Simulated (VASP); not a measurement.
A run of VASP 6.6.1:

INCAR

```
SYSTEM = BAs
PREC = Accurate
ENCUT = 520
EDIFF = 1E-6
ISMEAR = -1
SIGMA = 0.05
LREAL = .False.
LASPH = .True.
NELM = 80
ALGO = Normal
ISIF = 2
LWAVE = .False.
LCHARG = .False.
GGA = PE
NBANDS = 11
```

KPOINTS

```
Automatic mesh
0
Gamma
  10 10 10
  0 0 0
```

Contents of POSCAR:

```
BAs
1.0
    0.0000000000      2.3885000000      2.3885000000
    2.3885000000      0.0000000000      2.3885000000
    2.3885000000      2.3885000000      0.0000000000
As B
1 1
Direct
    0.7496230000      0.7495860000      0.7316970000
    0.0033120000     -0.0222670000     -0.0148580000
```

Potentials or basis: VASP PAW PBE potentials, release 64 (As, B).

Command:

```bash
$ cat potpaw_PBE.64/As/POTCAR potpaw_PBE.64/B/POTCAR > POTCAR
$ mpirun -np 1 vasp_std > vasp.out
```

Hardware: 1 thread of AMD EPYC 7R43 64-Core Processor (Zen 3) (shared host).

Task: Estimate the wall time of this run.

Result: It took 2.9 min on 1 thread of AMD EPYC 7R43 64-Core Processor (Zen 3), on a shared host, peak memory 0.25 GiB. Counts: scf iterations 12, k points 504.
